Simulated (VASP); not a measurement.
# CuO (P1) in VASP: settings compared

CuO is run at these levels: BLYP, PBEsol, PBE+U; tasks: single point, relaxation of cell and atoms.

All numbers are computed with VASP 6.6.1; they aren't measurements. Logs are shortened: lines on timing, memory, paths and dates and some standing lists are left out, and cuts for length are marked.

### Step 1. The cell of the first run

The typed cell holds 2 atoms: a = 2.973 Å, b = 2.973 Å, c = 2.973 Å, α = 60.00°, β = 60.00°, γ = 60.00°.

### Step 2. Single point, BLYP

INCAR reads:

```
SYSTEM = CuO
PREC     = Accurate       ! precision mode
ENCUT    = 520            ! plane-wave cutoff, eV
EDIFF    = 1E-7           ! SCF threshold, eV
ISMEAR   = -1             ! smearing method
SIGMA    = 0.05           ! smearing width, eV
LREAL    = .FALSE.        ! projectors in reciprocal space
LASPH    = .TRUE.         ! aspherical terms in the spheres
NELM     = 60             ! most SCF steps
ALGO     = Normal         ! electronic algorithm
ISIF     = 2              ! what is computed and relaxed
LWAVE    = .FALSE.        ! write WAVECAR
LCHARG   = .TRUE.         ! write CHGCAR
GGA      = B5             ! functional
ALDAX    = 1.0          
AGGAX    = 1.0          
AGGAC    = 1.0          
ALDAC    = 0.0          
LELF     = .TRUE.         ! ELF
LVHAR    = .TRUE.       
NBANDS   = 16             ! bands
```

KPOINTS reads:

```
regular mesh
0
G
  11 11 11
  0 0 0
```

POSCAR reads:

```
CuO
1.0
    0.0000000000      2.1023544713      2.1023544713
    2.1023544713      0.0000000000      2.1023544713
    2.1023544713      2.1023544713      0.0000000000
Cu O
1 1
Direct
    0.0294977200      0.0281008700      0.9080259900
    0.4705022800      0.4718991300      0.5919740100
```

Potentials or basis: VASP PAW PBE potentials, release 64 (Cu, O).

Command:

```console
$ cat potpaw_PBE.64/Cu/POTCAR potpaw_PBE.64/O/POTCAR > POTCAR
$ mpirun -np 1 vasp_std > vasp.out
```

OUTCAR:

```text
SYSTEM = CuO
   PREC = Accurate
   ENCUT = 520
   EDIFF = 1E-7
   ISMEAR = -1
   LREAL = .FALSE.
   LASPH = .TRUE.
   NELM = 60
   ISIF = 2
   GGA = B5

 ion  position               nearest neighbor table
   1  0.029  0.028  0.908-   2 1.87   2 1.87   2 1.90   2 2.37
   2  0.471  0.472  0.592-   1 1.87   1 1.87   1 1.90   1 2.37

  LATTYP: Found a face centered cubic cell.
 ALAT       =     4.2047089426

  Lattice vectors:

 A1 = (   0.0000000000,   2.1023544713,   2.1023544713)
 A2 = (   2.1023544713,   0.0000000000,   2.1023544713)
 A3 = (   2.1023544713,   2.1023544713,   0.0000000000)

Analysis of symmetry for initial positions (statically):
=====================================================================
 Subroutine PRICEL returns:
 Original cell was already a primitive cell.

 Routine SETGRP: Setting up the symmetry group for a
 face centered cubic supercell.

 Subroutine GETGRP returns: Found  1 space group operations
 (whereof  1 operations were pure point group operations)
 out of a pool of 48 trial point group operations.

The static configuration has the point symmetry C_1 .

Analysis of symmetry for dynamics (positions and initial velocities):
=====================================================================
 Subroutine PRICEL returns:
 Original cell was already a primitive cell.

 Routine SETGRP: Setting up the symmetry group for a
 face centered cubic supercell.

 Subroutine GETGRP returns: Found  1 space group operations
 (whereof  1 operations were pure point group operations)
 out of a pool of 48 trial point group operations.

The dynamic configuration has the point symmetry C_1 .

 Subroutine INISYM returns: Found  1 space group operations
 (whereof  1 operations are pure point group operations),
 and found     1 'primitive' translations

----------------------------------------------------------------------------------------

                                     Primitive cell

  volume of cell :      18.5844

  direct lattice vectors                    reciprocal lattice vectors
     0.000000000  2.102354471  2.102354471    -0.237828590  0.237828590  0.237828590
     2.102354471  0.000000000  2.102354471     0.237828590 -0.237828590  0.237828590
     2.102354471  2.102354471  0.000000000     0.237828590  0.237828590 -0.237828590

  length of vectors
     2.973178206  2.973178206  2.973178206     0.411931202  0.411931202  0.411931202

  position of ions in fractional coordinates (direct lattice)
     0.029497720  0.028100870  0.908025990
     0.470502280  0.471899130  0.591974010

  ion indices of the primitive-cell ions
   primitive index   ion index
                 1           1
                 2           2

----------------------------------------------------------------------------------------

 KPOINTS: regular mesh

Automatic generation of k-mesh.
 Grid dimensions read from file:
 generate k-points for:   11   11   11

 Generating k-lattice:

  Cartesian coordinates                     Fractional coordinates (reciprocal lattice)
    -0.021620781  0.021620781  0.021620781     0.090909091  0.000000000  0.000000000
     0.021620781 -0.021620781  0.021620781     0.000000000  0.090909091  0.000000000
     0.021620781  0.021620781 -0.021620781     0.000000000  0.000000000  0.090909091

  Length of vectors
     0.037448291  0.037448291  0.037448291

  Shift w.r.t. Gamma in fractional coordinates (k-lattice)
     0.000000000  0.000000000  0.000000000

 Subroutine IBZKPT returns following result:
 ===========================================

 Found    666 irreducible k-points:

 Following reciprocal coordinates:
            Coordinates               Weight
  0.000000  0.000000  0.000000      1.000000
  0.090909  0.000000  0.000000      2.000000
  0.000000  0.090909  0.000000      2.000000
  0.000000  0.000000  0.090909      2.000000
  0.090909  0.090909  0.090909      2.000000
  0.181818  0.000000  0.000000      2.000000
[... 16 lines left out ...]
  0.000000  0.090909  0.090909      2.000000
  0.090909  0.000000  0.090909      2.000000
 [... further k-points ...]
   k-points           NKPTS =    666   k-points in BZ     NKDIM =    666   number of bands    NBANDS=     16
   number of dos      NEDOS =    301   number of ions     NIONS =      2
   total plane-waves  NPLWV =  13824
   dimension x,y,z NGX =    24 NGY =   24 NGZ =   24
   dimension x,y,z NGXF=    48 NGYF=   48 NGZF=   48
   ions per type =               1   1
   NGX,Y,Z   is equivalent  to a cutoff of  13.42, 13.42, 13.42 a.u.
   NGXF,Y,Z  is equivalent  to a cutoff of  26.84, 26.84, 26.84 a.u.
 SYSTEM =  CuO
   PREC   = accura    normal or accurate (medium, high low for compatibility)
   ISTART =      0    job   : 0-new  1-cont  2-samecut
   ICHARG =      2    charge: 1-file 2-atom 10-const
   ISPIN  =      1    spin polarized calculation?
   LNONCOLLINEAR =      F non collinear calculations
   LSORBIT =      F    spin-orbit coupling
   LASPH  =      T    aspherical Exc in radial PAW
   ENCUT  =  520.0 eV  38.22 Ry    6.18 a.u.   5.53  5.53  5.53*2*pi/ulx,y,z
   NELM   =     60;   NELMIN=  2; NELMDL= -5     # of ELM steps
   EDIFF  = 0.1E-06   stopping-criterion for ELM
   LREAL  =      F    real-space projection
   EDIFFG = 0.1E-05   stopping-criterion for IOM
   NSW    =      0    number of steps for IOM
   IBRION =     -1    ionic relax: 0-MD 1-quasi-New 2-CG
   NFREE  =      0    steps in history (QN), initial steepest desc. (CG)
   ISIF   =      2    stress and relaxation
   ISYM   =      2    0-nonsym 1-usesym 2-fastsym
   POTIM  = 0.5000    time-step for ionic-motion
   TEBEG  =    0.0;   TEEND  =   0.0 temperature during run
   PSTRESS=    0.0 pullay stress
   NELECT =      17.0000    total number of electrons
   NUPDOWN=      -1.0000    fix difference up-down
   EMIN   =  10.00;   EMAX   =-10.00  energy-range for DOS
   EFERMI =   0.00;   METHOD = LEGACY
   ISMEAR =    -1;   SIGMA  =   0.05  broadening in eV -4-tet -1-fermi 0-gaus
   EFERMI_NEDOS =   21; number of points for ismear=-14 and -15
   IALGO  =     38    algorithm
   IMIX   =      4    mixing-type and parameters
     AMIX     =   0.40;   BMIX     =  1.00
     AMIX_MAG =   1.60;   BMIX_MAG =  1.00
  volume/ion in A,a.u.               =       9.29        62.71
  Fermi-wavevector in a.u.,A,eV,Ry     =   1.589188  3.003129 34.361753  2.525518
  Thomas-Fermi vector in A             =   2.688076
   LORBIT       =      0    0 simple, 1 ext, 2 COOP (PROOUT), +10 PAW based schemes
   GGA     = B5    functional components
   LHFCALC =     F    Hartree Fock is set to
   AEXX    =    0.0000 exact exchange contribution
   IVDW    =     0    specifies the selected vdW correction
   LEPSILON=     F    determine dielectric tensor
   LRPA    =     F    only Hartree local field effects (RPA)
 non-spin polarized calculation
  energy-cutoff  :      520.00
  volume of cell :       18.58
 maximum number of plane-waves:       531
 NGX is ok and might be reduce to    24

 number of electron      17.0000004 magnetization

 Free energy of the ion-electron system (eV)
  ---------------------------------------------------
  ext. energy  EPLUGINS =         0.00000000
  ---------------------------------------------------
  free energy    TOTEN  =        -8.17996661 eV

  energy without entropy =       -8.15989856  energy(sigma->0) =       -8.16993259

 E-fermi :   6.8005     XC(G=0): -11.9170

 val. band max:        6.7955827840   @ k =  -0.1818   0.0909  -0.0909
 cond. band min:       6.8031992593   @ k =  -0.0909  -0.1818   0.2727
 fundamental gap:      0.0076164753
 Fermi energy:         6.8004928467

 k-point     1 :       0.0000    0.0000    0.0000
  band No.  band energies     occupation
      1     -12.9615      2.00000
      2       2.1351      2.00000
      3       2.1880      2.00000
      4       2.8133      2.00000
      5       4.2007      2.00000
      6       4.2364      2.00000
[... 8 lines left out ...]
     15      29.0959      0.00000
     16      29.1442      0.00000

 k-point     2 :       0.0909    0.0000    0.0000
  band No.  band energies     occupation
      1     -12.8761      2.00000
      2       1.8178      2.00000
      3       2.1367      2.00000
      4       2.9504      2.00000
      5       4.1844      2.00000
      6       4.2145      2.00000
[... 8 lines left out ...]
     15      28.4894      0.00000
     16      29.1044      0.00000

 k-point     3 :       0.0000    0.0909    0.0000
  band No.  band energies     occupation
      1     -12.8761      2.00000
      2       1.8114      2.00000
      3       2.1469      2.00000
      4       2.9490      2.00000
      5       4.1834      2.00000
      6       4.2133      2.00000
[... 8 lines left out ...]
     15      28.4977      0.00000
     16      29.0981      0.00000

 k-point     4 :       0.0000    0.0000    0.0909
  band No.  band energies     occupation
      1     -12.8774      2.00000
      2       2.0312      2.00000
      3       2.0844      2.00000
      4       2.5523      2.00000
      5       4.2409      2.00000
      6       4.2719      2.00000
[... 8 lines left out ...]
     15      28.5068      0.00000
     16      28.5521      0.00000
[... 324 lines left out ...]
 k-point    22 :       0.0909    0.0909    0.0000
  band No.  band energies     occupation
      1     -12.8493      2.00000
      2       1.8033      2.00000
      3       2.1042      2.00000
      4       2.8391      2.00000
      5       4.1904      2.00000
      6       4.2510      2.00000
[... 8 lines left out ...]
     15      29.0486      0.00000
     16      30.3579      0.00000

 k-point    23 :       0.0000    0.0909    0.0909
  band No.  band energies     occupation
      1     -12.8489      2.00000
      2       1.7590      2.00000
      3       2.1532      2.00000
      4       2.8362      2.00000
      5       4.1615      2.00000
      6       4.2783      2.00000
[... 8 lines left out ...]
     15      29.0255      0.00000
     16      30.3805      0.00000

 k-point    24 :       0.0909    0.0000    0.0909
  band No.  band energies     occupation
      1     -12.8490      2.00000
      2       1.7683      2.00000
      3       2.1432      2.00000
      4       2.8364      2.00000
      5       4.1670      2.00000
      6       4.2731      2.00000
[... 8 lines left out ...]
     15      29.0302      0.00000
     16      30.3760      0.00000

 [... further k-points ...]

------------------------ aborting loop because EDIFF is reached ----------------------------------------

  FORCE on cell =-STRESS in cart. coord.  units (eV):
  Direction    XX          YY          ZZ          XY          YZ          ZX
  --------------------------------------------------------------------------------------
  -------------------------------------------------------------------------------------
  Total        3.9779665      3.8601524      3.4849452     -0.6540073      0.5226016      0.5505097
  in kB      342.9445276    332.7876578    300.4406594    -56.3826332     45.0540122     47.4600038
  external PRESSURE =     325.3909483 kB  Pullay stress =       0.0000000 kB

 VOLUME and BASIS-vectors are now :
 -----------------------------------------------------------------------------
  energy-cutoff  :      520.00
  volume of cell :       18.58
      direct lattice vectors                 reciprocal lattice vectors
     0.000000000  2.102354471  2.102354471    -0.237828590  0.237828590  0.237828590
     2.102354471  0.000000000  2.102354471     0.237828590 -0.237828590  0.237828590
     2.102354471  2.102354471  0.000000000     0.237828590  0.237828590 -0.237828590

 POSITION                                       TOTAL-FORCE (eV/Angst)
 -----------------------------------------------------------------------------------
      1.96807      1.97101      0.12109         0.838176      0.770448     -0.565231
      2.23664      2.23370      1.98126        -0.838176     -0.770448      0.565231
 -----------------------------------------------------------------------------------
    total drift:                                0.000379      0.000186      0.000558

  FREE ENERGIE OF THE ION-ELECTRON SYSTEM (eV)
  ---------------------------------------------------
  free  energy   TOTEN  =        -8.1799666145 eV

  energy  without entropy=       -8.1598985629  energy(sigma->0) =       -8.16993259
```

Wall time 2.2 min (1 thread of Intel Xeon Platinum 8375C at 2.90GHz (Ice Lake), shared host); peak memory 0.3 GiB.

What came out:

```
Free energy            : -8.1800 eV
Pressure               : 32.5 GPa
Largest force          : 1.271 eV/Å
Band gap on the k mesh : zero (an odd number of electrons rules out a gap without spin polarisation)
```

Forces on the atoms (eV/Å):
```
Cu   0.838  0.770 -0.565
O   -0.838 -0.770  0.565
```

Caveat: the cell stands under pressure; the PAW data sets were made with another functional, which shifts forces and pressure a little; an odd number of electrons without spin polarisation forces a metal; a magnetic or distorted state may lie lower; semilocal functionals often make such compounds metallic where correlation or magnetic order opens a gap, which also shifts bond lengths. With open d or f shells a metallic result of BLYP can be an artefact of self-interaction; +U or a hybrid may open a gap.

### Step 3. Single point, PBEsol

This run uses another cell than the first one, of 9.48 Å³/atom.

INCAR reads:

```
PREC = Accurate
ENCUT = 520
EDIFF = 1E-6
ISMEAR = -1
SIGMA = 0.05
LREAL = F
LASPH = T
NELM = 100
ALGO = Normal
ISIF = 2
LWAVE = F
LCHARG = F
GGA = PS
NBANDS = 16
```

KPOINTS reads:

```
Automatic mesh
0
Gamma
  11 11 11
```

POSCAR reads:

```
CuO
1.0
    0.0000000000      2.1165600000      2.1165600000
    2.1165600000      0.0000000000      2.1165600000
    2.1165600000      2.1165600000      0.0000000000
Cu O
1 1
Direct
    0.0294977200      0.0281008700      0.9080259900
    0.4705022800      0.4718991300      0.5919740100
```

Potentials or basis: VASP PAW PBE potentials, release 64 (Cu, O).

Command:

```console
$ cat potpaw_PBE.64/Cu/POTCAR potpaw_PBE.64/O/POTCAR > POTCAR
$ mpirun -np 1 vasp_std > vasp.out
```

Run time: 2 min. Hardware: 1 thread of Intel Xeon Platinum 8375C at 2.90GHz (Ice Lake), shared host; peak memory 0.31 GiB.

Results (log left out):

```yaml
Free_energy: -10.0760 eV
Pressure: 9.8 GPa
Largest_force: 0.861 eV/Å
Band_gap_on_the_k_mesh: zero (an odd number of electrons rules out a gap without spin polarisation)
```

Forces on the atoms (eV/Å):
```
Cu   0.580  0.525 -0.361
O   -0.580 -0.525  0.361
```

Stress tensor (GPa, compression positive):
```
11.31 -3.92  3.21
-3.92 10.45  3.02
 3.21  3.02  7.74
```

Levels at points of the mesh, in eV from the Fermi level:
```
           k point  band 7  band 8  band 9  band 10  band 11  band 12
(0.00, 0.00, 0.00)   -0.51   -0.23   -0.20     1.42    16.76    17.98
```

Caveat: the cell stands under pressure; the PAW data sets were made with another functional, which shifts forces and pressure a little; an odd number of electrons without spin polarisation forces a metal; a magnetic or distorted state may lie lower; semilocal functionals often make such compounds metallic where correlation or magnetic order opens a gap, which also shifts bond lengths.

### Step 4. Single point, BLYP

This run uses another cell than the first one, of 9.48 Å³/atom.

INCAR reads:

```
SYSTEM = CuO
PREC = Accurate ; ENCUT = 520
EDIFF = 1E-7 ; ISMEAR = -1
SIGMA = 0.05 ; LREAL = .False.
LASPH = .True. ; NELM = 60
ALGO = Normal ; ISIF = 2
LWAVE = .False. ; LCHARG = .False.
GGA = B5 ; ALDAX = 1.0
AGGAX = 1.0 ; AGGAC = 1.0
ALDAC = 0.0 ; NBANDS = 16
```

KPOINTS reads:

```
Automatic mesh
0
Gamma
  11 11 11
  0 0 0
```

POSCAR is that of step 3.

Command:

```console
$ cat potpaw_PBE.64/Cu/POTCAR potpaw_PBE.64/O/POTCAR > POTCAR
$ mpirun -np 1 vasp_std > vasp.out
```

Run time: 2.1 min. Hardware: 1 thread of Intel Xeon Platinum 8375C at 2.90GHz (Ice Lake), shared host; peak memory 0.31 GiB.

It converged, with:

```
Free energy            : -8.2511 eV
Pressure               : 27.2 GPa
Largest force          : 1.112 eV/Å
Band gap on the k mesh : zero (an odd number of electrons rules out a gap without spin polarisation)
```

Forces in eV/Å, atoms in the order of the input:
```
Cu   0.737  0.675 -0.487
O   -0.737 -0.675  0.487
```

Stress tensor (GPa, compression positive):
```
28.77 -4.86  4.06
-4.86 27.84  3.84
 4.06  3.84 24.87
```

Levels at points of the mesh, in eV from the Fermi level:
```tsv
k point	band 7	band 8	band 9	band 10	band 11	band 12
(0.00, 0.00, 0.00)	-0.54	-0.23	-0.20	1.73	17.24	18.35
```

Caveat: the cell stands under pressure; the PAW data sets were made with another functional, which shifts forces and pressure a little; an odd number of electrons without spin polarisation forces a metal; a magnetic or distorted state may lie lower; semilocal functionals often make such compounds metallic where correlation or magnetic order opens a gap, which also shifts bond lengths. With open d or f shells a metallic result of BLYP can be an artefact of self-interaction; +U or a hybrid may open a gap.

(Part 1 of 2 ends here.)
